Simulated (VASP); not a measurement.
# Re (Immm) in VASP: a series of runs

Re is run at these levels: PBEsol; tasks: single point.

All numbers are computed with VASP 6.6.1; they aren't measurements. Logs are shortened: lines on timing, memory, paths and dates and some standing lists are left out, and cuts for length are marked.

## Step 1: The cell of the first run

It takes space group Immm (No. 71, orthorhombic). Conventional cell: a = 2.769 Å, b = 2.818 Å, c = 3.950 Å, α = 90.00°, β = 90.00°, γ = 90.00°. Within 3.6 Å of Re (site symmetry mmm) lie 12 Re at 2.77 to 2.82 Å.

This isn't the form of Re at room conditions, which is hcp.

## Step 2: Single point, PBEsol (strain +0.0175 x Voigt [0, 0, 0, 0, 0, 1])

The input, INCAR:

```
PREC = Accurate
ENCUT = 520
EDIFF = 1E-6
ISMEAR = 0
SIGMA = 0.15
LREAL = False
LASPH = True
NELM = 100
ALGO = Fast
ISIF = 2
LWAVE = False
LCHARG = False
GGA = PS
NBANDS = 10
```

The input, KPOINTS:

```
regular mesh
0
Gamma
  20 20 20
```

The input, POSCAR:

```
Re
1.0
    0.0172812500      1.9750000000      1.9750000000
    1.9750000000      0.0172812500      1.9750000000
    1.9922812500      1.9922812500      0.0000000000
Re
1
Direct
    0.0000000000      0.0000000000      0.0000000000
```

Potentials or basis: VASP PAW PBE potentials, release 64 (Re).

Command:

```
> cat potpaw_PBE.64/Re/POTCAR > POTCAR
> mpirun -np 1 vasp_std > vasp.out
```

OUTCAR:

```text
PREC = Accurate
   ENCUT = 520
   EDIFF = 1E-6
   ISMEAR = 0
   LREAL = False
   LASPH = True
   NELM = 100
   ISIF = 2
   GGA = PS

 ion  position               nearest neighbor table
   1  0.000  0.000  0.000-

  LATTYP: Found a body centered orthorhombic cell.
 ALAT       =     2.7686324076
 B/A-ratio  =     1.0176544767
 C/A-ratio  =     1.4266971625

  Lattice vectors:

 A1 = (   1.9750000000,   0.0172812500,  -1.9750000000)
 A2 = (  -1.9750000000,  -0.0172812500,  -1.9750000000)
 A3 = (   0.0172812500,   1.9750000000,   1.9750000000)

Analysis of symmetry for initial positions (statically):
=====================================================================
 Subroutine PRICEL returns:
 Original cell was already a primitive cell.

 Routine SETGRP: Setting up the symmetry group for a
 body centered orthorhombic supercell.

 Subroutine GETGRP returns: Found  8 space group operations
 (whereof  8 operations were pure point group operations)
 out of a pool of  8 trial point group operations.

The static configuration has the point symmetry D_2h.

Analysis of symmetry for dynamics (positions and initial velocities):
=====================================================================
 Subroutine PRICEL returns:
 Original cell was already a primitive cell.

 Routine SETGRP: Setting up the symmetry group for a
 body centered orthorhombic supercell.

 Subroutine GETGRP returns: Found  8 space group operations
 (whereof  8 operations were pure point group operations)
 out of a pool of  8 trial point group operations.

The dynamic configuration has the point symmetry D_2h.

 Subroutine INISYM returns: Found  8 space group operations
 (whereof  8 operations are pure point group operations),
 and found     1 'primitive' translations

----------------------------------------------------------------------------------------

                                     Primitive cell

  volume of cell :      15.4063

  direct lattice vectors                    reciprocal lattice vectors
     0.017281250  1.975000000  1.975000000    -0.255399301  0.255399301  0.253164557
     1.975000000  0.017281250  1.975000000     0.255399301 -0.255399301  0.253164557
     1.992281250  1.992281250  0.000000000     0.250968582  0.250968582 -0.253164557

  length of vectors
     2.793125246  2.793125246  2.817511164     0.441078109  0.441078109  0.435961869

  position of ions in fractional coordinates (direct lattice)
     0.000000000  0.000000000  0.000000000

  ion indices of the primitive-cell ions
   primitive index   ion index
                 1           1

----------------------------------------------------------------------------------------

 KPOINTS: regular mesh

Automatic generation of k-mesh.
 Grid dimensions read from file:
 generate k-points for:   20   20   20

 Generating k-lattice:

  Cartesian coordinates                     Fractional coordinates (reciprocal lattice)
    -0.012769965  0.012769965  0.012658228     0.050000000 -0.000000000  0.000000000
     0.012769965 -0.012769965  0.012658228    -0.000000000  0.050000000  0.000000000
     0.012548429  0.012548429 -0.012658228     0.000000000  0.000000000  0.050000000

  Length of vectors
     0.022053905  0.022053905  0.021798093

  Shift w.r.t. Gamma in fractional coordinates (k-lattice)
     0.000000000  0.000000000  0.000000000

 Subroutine IBZKPT returns following result:
 ===========================================

 Found   1166 irreducible k-points:

 Following reciprocal coordinates:
            Coordinates               Weight
  0.000000  0.000000  0.000000      1.000000
  0.050000 -0.000000  0.000000      4.000000
  0.100000  0.000000  0.000000      4.000000
  0.150000  0.000000  0.000000      4.000000
  0.200000  0.000000  0.000000      4.000000
  0.250000 -0.000000  0.000000      4.000000
[... 16 lines left out ...]
 -0.400000  0.050000  0.000000      4.000000
 -0.350000  0.050000  0.000000      4.000000
 [... further k-points ...]
   k-points           NKPTS =   1166   k-points in BZ     NKDIM =   1166   number of bands    NBANDS=     10
   number of dos      NEDOS =    301   number of ions     NIONS =      1
   total plane-waves  NPLWV =  13824
   dimension x,y,z NGX =    24 NGY =   24 NGZ =   24
   dimension x,y,z NGXF=    48 NGYF=   48 NGZF=   48
   ions per type =               1
   NGX,Y,Z   is equivalent  to a cutoff of  14.28, 14.28, 14.16 a.u.
   NGXF,Y,Z  is equivalent  to a cutoff of  28.57, 28.57, 28.32 a.u.
 SYSTEM =  unknown system
   PREC   = accura    normal or accurate (medium, high low for compatibility)
   ISTART =      0    job   : 0-new  1-cont  2-samecut
   ICHARG =      2    charge: 1-file 2-atom 10-const
   ISPIN  =      1    spin polarized calculation?
   LNONCOLLINEAR =      F non collinear calculations
   LSORBIT =      F    spin-orbit coupling
   LASPH  =      T    aspherical Exc in radial PAW
   ENCUT  =  520.0 eV  38.22 Ry    6.18 a.u.   5.19  5.19  5.24*2*pi/ulx,y,z
   NELM   =    100;   NELMIN=  2; NELMDL= -5     # of ELM steps
   EDIFF  = 0.1E-05   stopping-criterion for ELM
   LREAL  =      F    real-space projection
   EDIFFG = 0.1E-04   stopping-criterion for IOM
   NSW    =      0    number of steps for IOM
   IBRION =     -1    ionic relax: 0-MD 1-quasi-New 2-CG
   NFREE  =      0    steps in history (QN), initial steepest desc. (CG)
   ISIF   =      2    stress and relaxation
   ISYM   =      2    0-nonsym 1-usesym 2-fastsym
   POTIM  = 0.5000    time-step for ionic-motion
   TEBEG  =    0.0;   TEEND  =   0.0 temperature during run
   PSTRESS=    0.0 pullay stress
   NELECT =       7.0000    total number of electrons
   NUPDOWN=      -1.0000    fix difference up-down
   EMIN   =  10.00;   EMAX   =-10.00  energy-range for DOS
   EFERMI =   0.00;   METHOD = LEGACY
   ISMEAR =     0;   SIGMA  =   0.15  broadening in eV -4-tet -1-fermi 0-gaus
   EFERMI_NEDOS =   21; number of points for ismear=-14 and -15
   IALGO  =     68    algorithm
   IMIX   =      4    mixing-type and parameters
     AMIX     =   0.40;   BMIX     =  1.00
     AMIX_MAG =   1.60;   BMIX_MAG =  1.00
  volume/ion in A,a.u.               =      15.41       103.97
  Fermi-wavevector in a.u.,A,eV,Ry     =   1.258563  2.378338 21.551355  1.583980
  Thomas-Fermi vector in A             =   2.392166
   LORBIT       =      0    0 simple, 1 ext, 2 COOP (PROOUT), +10 PAW based schemes
   GGA     = PS    functional components
   LHFCALC =     F    Hartree Fock is set to
   AEXX    =    0.0000 exact exchange contribution
   IVDW    =     0    specifies the selected vdW correction
   LEPSILON=     F    determine dielectric tensor
   LRPA    =     F    only Hartree local field effects (RPA)
 non-spin polarized calculation
 RMM-DIIS sequential band-by-band and
 Gauss-broadening in eV      SIGMA  =   0.15
  energy-cutoff  :      520.00
  volume of cell :       15.41
 maximum number of plane-waves:       428
 NGX is ok and might be reduce to    24

 number of electron       7.0000000 magnetization

 Free energy of the ion-electron system (eV)
  ---------------------------------------------------
  ext. energy  EPLUGINS =         0.00000000
  ---------------------------------------------------
  free energy    TOTEN  =       -13.25512813 eV

  energy without entropy =      -13.24519202  energy(sigma->0) =      -13.25016007

 E-fermi :   7.4296     XC(G=0): -13.5695

 val. band max:        7.4295590876   @ k =   0.3500   0.0000   0.4000
 cond. band min:       7.4317051633   @ k =  -0.1000   0.2000   0.1000
 fundamental gap:      0.0021460757
 Fermi energy:         7.4296207781

 k-point     1 :       0.0000    0.0000    0.0000
  band No.  band energies     occupation
      1      -2.4163      2.00000
      2       5.4714      2.00000
      3       5.6165      2.00000
      4       5.7831      2.00000
      5       8.6018      0.00000
      6       8.6020      0.00000
      7      21.3255      0.00000
      8      26.4468      0.00000
      9      26.7018      0.00000
     10      26.9558      0.00000

 k-point     2 :       0.0500   -0.0000    0.0000
  band No.  band energies     occupation
      1      -2.3037      2.00000
      2       5.5249      2.00000
      3       5.6050      2.00000
      4       5.7728      2.00000
      5       8.5550      0.00000
      6       8.5570      0.00000
      7      21.5457      0.00000
      8      26.2110      0.00000
      9      26.6539      0.00000
     10      27.0004      0.00000

 k-point     3 :       0.1000    0.0000    0.0000
  band No.  band energies     occupation
      1      -1.9751      2.00000
      2       5.4289      2.00000
      3       5.6697      2.00000
      4       5.8942      2.00000
      5       8.4413      0.00000
      6       8.4478      0.00000
      7      22.1546      0.00000
      8      25.0025      0.00000
      9      27.2580      0.00000
     10      27.5741      0.00000

 k-point     4 :       0.1500    0.0000    0.0000
  band No.  band energies     occupation
      1      -1.4607      2.00000
      2       5.1624      2.00000
      3       5.8507      2.00000
      4       6.0867      2.00000
      5       8.3423      0.00000
      6       8.3561      0.00000
      7      22.8345      0.00000
      8      23.9689      0.00000
      9      28.2130      0.00000
     10      28.4986      0.00000

 k-point     5 :       0.2000    0.0000    0.0000
  band No.  band energies     occupation
      1      -0.8200      2.00000
      2       4.9322      2.00000
      3       5.9692      2.00000
      4       6.2159      2.00000
      5       8.3859      0.00000
      6       8.4170      0.00000
      7      22.2180      0.00000
      8      24.3775      0.00000
      9      29.4472      0.00000
     10      29.6952      0.00000

 k-point     6 :       0.2500   -0.0000    0.0000
  band No.  band energies     occupation
      1      -0.1562      2.00000
      2       4.8685      2.00000
      3       5.9417      2.00000
      4       6.1871      2.00000
      5       8.6724      0.00000
      6       8.7365      0.00000
      7      21.1674      0.00000
      8      24.8110      0.00000
      9      30.8092      0.00000
     10      30.9718      0.00000
[... 183 lines left out ...]
 k-point    21 :       0.5000    0.0500    0.0000
  band No.  band energies     occupation
      1       0.9736      2.00000
      2       5.3760      2.00000
      3       5.3916      2.00000
      4       7.4082      1.15985
      5      10.9394      0.00000
      6      11.3307      0.00000
      7      16.8129      0.00000
      8      20.9865      0.00000
      9      26.6807      0.00000
     10      27.0690      0.00000

 k-point    22 :      -0.4500    0.0500    0.0000
  band No.  band energies     occupation
      1       0.9743      2.00000
      2       5.3739      2.00000
      3       5.4236      2.00000
      4       7.2966      1.79005
      5      10.7311      0.00000
      6      11.4343      0.00000
      7      16.9561      0.00000
      8      21.0447      0.00000
      9      26.8845      0.00000
     10      27.0631      0.00000

 k-point    23 :      -0.4000    0.0500    0.0000
  band No.  band energies     occupation
      1       0.9595      2.00000
      2       5.4505      2.00000
      3       5.5340      2.00000
      4       6.6582      2.00000
      5      10.2587      0.00000
      6      11.1709      0.00000
      7      17.7883      0.00000
      8      21.5157      0.00000
      9      27.3064      0.00000
     10      28.0271      0.00000

 k-point    24 :      -0.3500    0.0500    0.0000
  band No.  band energies     occupation
      1       0.8752      2.00000
      2       5.5972      2.00000
      3       5.7076      2.00000
      4       5.8315      2.00000
      5       9.6297      0.00000
      6      10.6508      0.00000
      7      18.8855      0.00000
      8      22.4591      0.00000
      9      28.2157      0.00000
     10      29.4726      0.00000

 [... further k-points ...]
[... 5 lines left out ...]
  --------------------------------------------------------------------------------------
  -------------------------------------------------------------------------------------
  Total       -1.8168454     -1.8168454     -1.8287985     -0.3317488     -0.0000000      0.0000000
  in kB     -188.9428756   -188.9428756   -190.1859390    -34.5002251     -0.0000000      0.0000000
  external PRESSURE =    -189.3572301 kB  Pullay stress =       0.0000000 kB

 VOLUME and BASIS-vectors are now :
 -----------------------------------------------------------------------------
  energy-cutoff  :      520.00
  volume of cell :       15.41
      direct lattice vectors                 reciprocal lattice vectors
     0.017281250  1.975000000  1.975000000    -0.255399301  0.255399301  0.253164557
     1.975000000  0.017281250  1.975000000     0.255399301 -0.255399301  0.253164557
     1.992281250  1.992281250  0.000000000     0.250968582  0.250968582 -0.253164557

 POSITION                                       TOTAL-FORCE (eV/Angst)
 -----------------------------------------------------------------------------------
      0.00000      0.00000      0.00000        -0.000000     -0.000000      0.000000
 -----------------------------------------------------------------------------------
    total drift:                               -0.000000      0.000000      0.000000

  FREE ENERGIE OF THE ION-ELECTRON SYSTEM (eV)
  ---------------------------------------------------
  free  energy   TOTEN  =       -13.2551281265 eV

  energy  without entropy=      -13.2451920163  energy(sigma->0) =      -13.25016007
```

Wall time 74 s (1 thread of Intel Xeon 6975P-C (Granite Rapids), shared host); peak memory 0.3 GiB.

What came out:

```yaml
Free_energy: -13.2551 eV
Pressure: -18.9 GPa
Band_gap_on_the_k_mesh: zero (an odd number of electrons rules out a gap without spin polarisation)
```

Caveat: the cell differs from its parent crystal (strain +0.0175 x Voigt [0, 0, 0, 0, 0, 1]); the cell stands under tension; the PAW data sets were made with another functional, which shifts forces and pressure a little; spin-orbit coupling is left out, which moves the levels of the heavy elements.

## Step 3: Single point, PBEsol (strain +0.0125 x Voigt [0, 0, 0, 0, 0, 1])

The input, INCAR:

```
PREC = Accurate ; ENCUT = 520
EDIFF = 1E-6 ; ISMEAR = 0
SIGMA = 0.15 ; LREAL = False
LASPH = True ; NELM = 60
ALGO = Fast ; ISIF = 2
LWAVE = False ; LCHARG = False
GGA = PS ; NBANDS = 10
```

The input, KPOINTS:

```
Automatic mesh
0
Gamma
  20 20 20
```

The input, POSCAR:

```
Re
1.0
    0.0123437500      1.9750000000      1.9750000000
    1.9750000000      0.0123437500      1.9750000000
    1.9873437500      1.9873437500      0.0000000000
Re
1
Direct
    0.0000000000      0.0000000000      0.0000000000
```

Potentials or basis: VASP PAW PBE potentials, release 64 (Re).

Command:

```
> cat potpaw_PBE.64/Re/POTCAR > POTCAR
> mpirun -np 1 vasp_std > vasp.out
```

Run time: 72 s. Hardware: 1 thread of Intel Xeon 6975P-C (Granite Rapids), shared host; peak memory 0.3 GiB.

Results (log left out):

| Property | Result |
| --- | --- |
| Free energy | -13.2565 eV |
| Pressure | -19.0 GPa |
| Band gap on the k mesh | zero (an odd number of electrons rules out a gap without spin polarisation) |

Stress tensor (GPa, compression positive):
```
-18.97  -2.46   0.00
 -2.46 -18.97   0.00
  0.00   0.00 -19.03
```

Levels at points of the mesh, in eV from the Fermi level:
| k point | band 2 | band 3 | band 4 | band 5 | band 6 | band 7 |
| --- | --- | --- | --- | --- | --- | --- |
| (0.00, 0.00, 0.00) | -1.91 | -1.81 | -1.69 | 1.17 | 1.17 | 13.90 |
| (0.50, 0.00, 0.00) | -2.10 | -1.93 | 0.21 | 3.52 | 3.64 | 9.38 |
| (0.50, 0.50, 0.00) | -5.61 | 2.60 | 3.50 | 4.25 | 4.26 | 11.68 |
| (0.00, 0.00, 0.50) | -2.06 | -1.89 | 0.07 | 3.47 | 3.60 | 9.20 |
| (0.50, 0.00, 0.50) | -5.61 | 2.61 | 3.49 | 4.25 | 4.26 | 11.90 |

Caveat: the cell differs from its parent crystal (strain +0.0125 x Voigt [0, 0, 0, 0, 0, 1]); the cell stands under tension; the PAW data sets were made with another functional, which shifts forces and pressure a little; spin-orbit coupling is left out, which moves the levels of the heavy elements.
